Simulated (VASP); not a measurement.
# Lu (Im-3m) in VASP: relaxation of cell and atoms with PBEsol

Aim: the relaxation of cell and atoms of Lu with PBEsol.

Program: VASP 6.6.1. These are calculated values, not measurements. Logs are shortened: lines on timing, memory, paths and dates and some standing lists are left out, and cuts for length are marked.

**1. The cell of the first run**

Symmetry: Im-3m, No. 229, cubic system. Conventional cell: a = 3.819 Å, b = 3.819 Å, c = 3.819 Å, α = 90.00°, β = 90.00°, γ = 90.00°. Lu (site symmetry m-3m) has 14 Lu at 3.31 to 3.82 Å within 4.3 Å.

This isn't the form of Lu at room conditions, which is hcp.

**2. Relaxation of cell and atoms, PBEsol**

Input file INCAR:

```
SYSTEM = Lu
  PREC = Accurate
  ENCUT = 600
  EDIFF = 1E-7
  ISMEAR = 1
  SIGMA = 0.1
  LREAL = .FALSE.
  LASPH = .TRUE.
  NELM = 120
  ALGO = Normal
  ISIF = 3
  LWAVE = .FALSE.
  LCHARG = .FALSE.
  GGA = PS
  IBRION = 2
  NSW = 80
  EDIFFG = -0.02
  GGA_COMPAT = .FALSE.
  NELMIN = 4
```

Input file KPOINTS:

```
regular mesh
0
G
  8 8 8
  0 0 0
```

Input file POSCAR:

```
Lu
1.0
    1.9095229681      1.9095229681      1.9095229681
   -1.9095229681      1.9095229681      1.9095229681
   -1.9095229681     -1.9095229681      1.9095229681
Lu
1
Direct
    0.0000000000      0.0000000000      0.0000000000
```

Potentials or basis: VASP PAW PBE potentials, release 64 (Lu).

The run is started by

```bash
$ cat potpaw_PBE.64/Lu/POTCAR > POTCAR
$ mpirun -np 1 vasp_std > vasp.out
```

OUTCAR:

```text
SYSTEM = Lu
   PREC = Accurate
   ENCUT = 600
   EDIFF = 1E-7
   ISMEAR = 1
   LREAL = .FALSE.
   LASPH = .TRUE.
   NELM = 120
   ISIF = 3
   GGA = PS
   IBRION = 2
   NSW = 80
   EDIFFG = -0.02
   NELMIN = 4

 ion  position               nearest neighbor table
   1  0.000  0.000  0.000-

  LATTYP: Found a body centered cubic cell.
 ALAT       =     3.8190459362

  Lattice vectors:

 A1 = (   1.9095229681,  -1.9095229681,  -1.9095229681)
 A2 = (   1.9095229681,   1.9095229681,   1.9095229681)
 A3 = (  -1.9095229681,  -1.9095229681,   1.9095229681)

Analysis of symmetry for initial positions (statically):
=====================================================================
 Subroutine PRICEL returns:
 Original cell was already a primitive cell.

 Routine SETGRP: Setting up the symmetry group for a
 body centered cubic supercell.

 Subroutine GETGRP returns: Found 48 space group operations
 (whereof 48 operations were pure point group operations)
 out of a pool of 48 trial point group operations.

The static configuration has the point symmetry O_h .

Analysis of symmetry for dynamics (positions and initial velocities):
=====================================================================
 Subroutine PRICEL returns:
 Original cell was already a primitive cell.

 Routine SETGRP: Setting up the symmetry group for a
 body centered cubic supercell.

 Subroutine GETGRP returns: Found 48 space group operations
 (whereof 48 operations were pure point group operations)
 out of a pool of 48 trial point group operations.

The dynamic configuration has the point symmetry O_h .

 Subroutine INISYM returns: Found 48 space group operations
 (whereof 48 operations are pure point group operations),
 and found     1 'primitive' translations

----------------------------------------------------------------------------------------

                                     Primitive cell

  volume of cell :      27.8506

  direct lattice vectors                    reciprocal lattice vectors
     1.909522968  1.909522968  1.909522968     0.261845502  0.000000000  0.261845502
    -1.909522968  1.909522968  1.909522968    -0.261845502  0.261845502  0.000000000
    -1.909522968 -1.909522968  1.909522968     0.000000000 -0.261845502  0.261845502

  length of vectors
     3.307390799  3.307390799  3.307390799     0.370305460  0.370305460  0.370305460

  position of ions in fractional coordinates (direct lattice)
     0.000000000  0.000000000  0.000000000

  ion indices of the primitive-cell ions
   primitive index   ion index
                 1           1

----------------------------------------------------------------------------------------

 KPOINTS: regular mesh

Automatic generation of k-mesh.
 Grid dimensions read from file:
 generate k-points for:    8    8    8

 Generating k-lattice:

  Cartesian coordinates                     Fractional coordinates (reciprocal lattice)
     0.032730688  0.000000000  0.032730688     0.125000000  0.000000000  0.000000000
    -0.032730688  0.032730688  0.000000000     0.000000000  0.125000000  0.000000000
     0.000000000 -0.032730688  0.032730688     0.000000000  0.000000000  0.125000000

  Length of vectors
     0.046288183  0.046288183  0.046288183

  Shift w.r.t. Gamma in fractional coordinates (k-lattice)
     0.000000000  0.000000000  0.000000000

 Subroutine IBZKPT returns following result:
 ===========================================

 Found     29 irreducible k-points:

 Following reciprocal coordinates:
            Coordinates               Weight
  0.000000  0.000000  0.000000      1.000000
  0.125000  0.000000  0.000000     12.000000
  0.250000  0.000000  0.000000     12.000000
  0.375000  0.000000  0.000000     12.000000
  0.500000  0.000000  0.000000      6.000000
  0.250000  0.125000  0.000000     24.000000
[... 16 lines left out ...]
  0.375000  0.250000  0.250000     24.000000
  0.500000  0.250000  0.250000     12.000000
 [... further k-points ...]
   k-points           NKPTS =     29   k-points in BZ     NKDIM =     29   number of bands    NBANDS=     16
   number of dos      NEDOS =    301   number of ions     NIONS =      1
   total plane-waves  NPLWV =  21952
   dimension x,y,z NGX =    28 NGY =   28 NGZ =   28
   dimension x,y,z NGXF=    56 NGYF=   56 NGZF=   56
   ions per type =               1
   NGX,Y,Z   is equivalent  to a cutoff of  14.07, 14.07, 14.07 a.u.
   NGXF,Y,Z  is equivalent  to a cutoff of  28.15, 28.15, 28.15 a.u.
 SYSTEM =  Lu
   PREC   = accura    normal or accurate (medium, high low for compatibility)
   ISTART =      0    job   : 0-new  1-cont  2-samecut
   ICHARG =      2    charge: 1-file 2-atom 10-const
   ISPIN  =      1    spin polarized calculation?
   LNONCOLLINEAR =      F non collinear calculations
   LSORBIT =      F    spin-orbit coupling
   LASPH  =      T    aspherical Exc in radial PAW
   ENCUT  =  600.0 eV  44.10 Ry    6.64 a.u.   6.61  6.61  6.61*2*pi/ulx,y,z
   NELM   =    120;   NELMIN=  4; NELMDL= -5     # of ELM steps
   EDIFF  = 0.1E-06   stopping-criterion for ELM
   LREAL  =      F    real-space projection
   EDIFFG = -.2E-01   stopping-criterion for IOM
   NSW    =     80    number of steps for IOM
   IBRION =      2    ionic relax: 0-MD 1-quasi-New 2-CG
   NFREE  =      1    steps in history (QN), initial steepest desc. (CG)
   ISIF   =      3    stress and relaxation
   ISYM   =      2    0-nonsym 1-usesym 2-fastsym
   POTIM  = 0.5000    time-step for ionic-motion
   TEBEG  =    0.0;   TEEND  =   0.0 temperature during run
   PSTRESS=    0.0 pullay stress
   NELECT =      25.0000    total number of electrons
   NUPDOWN=      -1.0000    fix difference up-down
   EMIN   =  10.00;   EMAX   =-10.00  energy-range for DOS
   EFERMI =   0.00;   METHOD = LEGACY
   ISMEAR =     1;   SIGMA  =   0.10  broadening in eV -4-tet -1-fermi 0-gaus
   EFERMI_NEDOS =   21; number of points for ismear=-14 and -15
   IALGO  =     38    algorithm
   IMIX   =      4    mixing-type and parameters
     AMIX     =   0.40;   BMIX     =  1.00
     AMIX_MAG =   1.60;   BMIX_MAG =  1.00
  volume/ion in A,a.u.               =      27.85       187.95
  Fermi-wavevector in a.u.,A,eV,Ry     =   1.579222  2.984298 33.932158  2.493943
  Thomas-Fermi vector in A             =   2.679634
   LORBIT       =      0    0 simple, 1 ext, 2 COOP (PROOUT), +10 PAW based schemes
   GGA     = PS    functional components
   LHFCALC =     F    Hartree Fock is set to
   AEXX    =    0.0000 exact exchange contribution
   IVDW    =     0    specifies the selected vdW correction
   LEPSILON=     F    determine dielectric tensor
   LRPA    =     F    only Hartree local field effects (RPA)
 conjugate gradient relaxation of ions
 non-spin polarized calculation
 Methfessel and Paxton  Order N= 1 SIGMA  =   0.10
  energy-cutoff  :      600.00
  volume of cell :       27.85
 maximum number of plane-waves:       959
 NGX is ok and might be reduce to    28

--------------------------------------- Ionic step        1  -------------------------------------------

 number of electron      25.0000006 magnetization

 Free energy of the ion-electron system (eV)
  ---------------------------------------------------
  ext. energy  EPLUGINS =         0.00000000
  ---------------------------------------------------
  free energy    TOTEN  =        -4.80076249 eV

  energy without entropy =       -4.79888355  energy(sigma->0) =       -4.80013618

------------------------ aborting loop because EDIFF is reached ----------------------------------------

  FORCE on cell =-STRESS in cart. coord.  units (eV):
  Direction    XX          YY          ZZ          XY          YZ          ZX
  --------------------------------------------------------------------------------------
  -------------------------------------------------------------------------------------
  Total        0.0377793      0.0377793      0.0377793      0.0000000     -0.0000000      0.0000000
  in kB        2.1733516      2.1733516      2.1733516      0.0000000     -0.0000000      0.0000000
  external PRESSURE =       2.1733516 kB  Pullay stress =       0.0000000 kB

 VOLUME and BASIS-vectors are now :
 -----------------------------------------------------------------------------
  energy-cutoff  :      600.00
  volume of cell :       27.85
      direct lattice vectors                 reciprocal lattice vectors
     1.909522968  1.909522968  1.909522968     0.261845502  0.000000000  0.261845502
    -1.909522968  1.909522968  1.909522968    -0.261845502  0.261845502  0.000000000
    -1.909522968 -1.909522968  1.909522968     0.000000000 -0.261845502  0.261845502

 POSITION                                       TOTAL-FORCE (eV/Angst)
 -----------------------------------------------------------------------------------
      0.00000      0.00000      0.00000         0.000000     -0.000000     -0.000000
 -----------------------------------------------------------------------------------
    total drift:                               -0.000000      0.000000     -0.000000

  FREE ENERGIE OF THE ION-ELECTRON SYSTEM (eV)
  ---------------------------------------------------
  free  energy   TOTEN  =        -4.8007624934 eV

  energy  without entropy=       -4.7988835517  energy(sigma->0) =       -4.80013618

--------------------------------------- Ionic step        2  -------------------------------------------

 number of electron      25.0000004 magnetization

 Free energy of the ion-electron system (eV)
  ---------------------------------------------------
  ext. energy  EPLUGINS =         0.00000000
  ---------------------------------------------------
  free energy    TOTEN  =        -4.80086589 eV

  energy without entropy =       -4.79910215  energy(sigma->0) =       -4.80027798

 E-fermi :   2.3741     XC(G=0): -10.9717

 val. band max:        2.3672049948   @ k =  -0.3750   0.2500   0.0000
 cond. band min:       2.4389278897   @ k =   0.1250   0.5000   0.1250
 fundamental gap:      0.0717228948
 Fermi energy:         2.3741000280

 k-point     1 :       0.0000    0.0000    0.0000
  band No.  band energies     occupation
      1     -53.9080      2.00000
      2     -24.2936      2.00000
      3     -24.2936      2.00000
      4     -24.2936      2.00000
      5      -3.8856      2.00000
      6      -2.6839      2.00000
[... 8 lines left out ...]
     15       4.5191      0.00000
     16       6.8758      0.00000

 k-point     2 :       0.1250    0.0000    0.0000
  band No.  band energies     occupation
      1     -53.9023      2.00000
      2     -24.3814      2.00000
      3     -24.3214      2.00000
      4     -24.2939      2.00000
      5      -3.4152      2.00000
      6      -2.6796      2.00000
[... 8 lines left out ...]
     15       5.0014      0.00000
     16       6.4552      0.00000

 k-point     3 :       0.2500    0.0000    0.0000
  band No.  band energies     occupation
      1     -53.8887      2.00000
      2     -24.5868      2.00000
      3     -24.3879      2.00000
      4     -24.2946      2.00000
      5      -2.6727      2.00000
      6      -2.6532      2.00000
[... 8 lines left out ...]
     15       6.3764      0.00000
     16       6.4541      0.00000

 k-point     4 :       0.3750    0.0000    0.0000
  band No.  band energies     occupation
      1     -53.8750      2.00000
      2     -24.7836      2.00000
      3     -24.4533      2.00000
      4     -24.2953      2.00000
      5      -2.6721      2.00000
      6      -2.6480      2.00000
[... 8 lines left out ...]
     15       6.7395      0.00000
     16       7.3848      0.00000
[... 324 lines left out ...]
 k-point    22 :       0.2500    0.2500    0.2500
  band No.  band energies     occupation
      1     -53.8716      2.00000
      2     -24.5967      2.00000
      3     -24.4895      2.00000
      4     -24.4895      2.00000
      5      -2.6535      2.00000
      6      -2.6419      2.00000
[... 8 lines left out ...]
     15       4.5665      0.00000
     16       6.3900      0.00000

 k-point    23 :       0.3750    0.2500    0.2500
  band No.  band energies     occupation
      1     -53.8595      2.00000
      2     -24.7184      2.00000
      3     -24.5601      2.00000
      4     -24.5057      2.00000
      5      -2.6671      2.00000
      6      -2.6472      2.00000
[... 8 lines left out ...]
     15       4.9112      0.00000
     16       7.0713      0.00000

 k-point    24 :       0.5000    0.2500    0.2500
  band No.  band energies     occupation
      1     -53.8544      2.00000
      2     -24.7797      2.00000
      3     -24.5890      2.00000
      4     -24.4999      2.00000
      5      -2.6770      2.00000
      6      -2.6499      2.00000
[... 8 lines left out ...]
     15       4.5424      0.00000
     16       8.3944      0.00000

 [... further k-points ...]

------------------------ aborting loop because EDIFF is reached ----------------------------------------

  FORCE on cell =-STRESS in cart. coord.  units (eV):
  Direction    XX          YY          ZZ          XY          YZ          ZX
  --------------------------------------------------------------------------------------
  -------------------------------------------------------------------------------------
  Total       -0.0003285     -0.0003285     -0.0003285      0.0000000      0.0000000     -0.0000000
  in kB       -0.0187969     -0.0187969     -0.0187969      0.0000000      0.0000000     -0.0000000
  external PRESSURE =      -0.0187969 kB  Pullay stress =       0.0000000 kB

 VOLUME and BASIS-vectors are now :
 -----------------------------------------------------------------------------
  energy-cutoff  :      600.00
  volume of cell :       28.00
      direct lattice vectors                 reciprocal lattice vectors
     1.913003216  1.913003216  1.913003216     0.261369137  0.000000000  0.261369137
    -1.913003216  1.913003216  1.913003216    -0.261369137  0.261369137  0.000000000
    -1.913003216 -1.913003216  1.913003216     0.000000000 -0.261369137  0.261369137

 POSITION                                       TOTAL-FORCE (eV/Angst)
 -----------------------------------------------------------------------------------
     -0.00000      3.82601      3.82601        -0.000000      0.000000      0.000000
 -----------------------------------------------------------------------------------
    total drift:                               -0.000000      0.000000      0.000000

  FREE ENERGIE OF THE ION-ELECTRON SYSTEM (eV)
  ---------------------------------------------------
  free  energy   TOTEN  =        -4.8008658924 eV

  energy  without entropy=       -4.7991021518  energy(sigma->0) =       -4.80027798

 reached required accuracy - stopping structural energy minimisation
```

Wall time 43 s (1 thread of Intel Xeon (Emerald Rapids), shared host); peak memory 0.18 GiB.

What came out:

```
Free energy                           : -4.8009 eV
Relaxed volume                        : 28.00 Å³/atom
Relaxed cell                          : a = 3.313 Å, b = 3.313 Å, c = 3.313 Å, α = 70.53°, β = 109.47°, γ = 70.53°
Space group after relaxing (to 0.1 Å) : Im-3m (No. 229)
Energy gained by relaxing             : 0.1 meV/atom
Ionic steps                           : 2
Pressure after relaxing               : 0.0 GPa
Band gap on the k mesh                : zero (an odd number of electrons rules out a gap without spin polarisation)
```

The path:
| step | energy change (eV) | largest force (eV/Å) | pressure (GPa) | volume (Å³) |
| --- | --- | --- | --- | --- |
| 1 | 0.0000 | 0.0000 | 0.22 | 27.85 |
| 2 | -0.0001 | 0.0000 | 0.00 | 28.00 |

Final structure:
```
CELL_PARAMETERS angstrom
1.91300 1.91300 1.91300
-1.91300 1.91300 1.91300
-1.91300 -1.91300 1.91300
ATOMIC_POSITIONS crystal
Lu 0.00000 0.00000 0.00000
```

Caveat: the PAW data sets were made with another functional, which shifts forces and pressure a little; spin-orbit coupling is left out, which moves the levels of the heavy elements.

The gap in the log of VASP goes by the Fermi energy; the results here count the filled bands.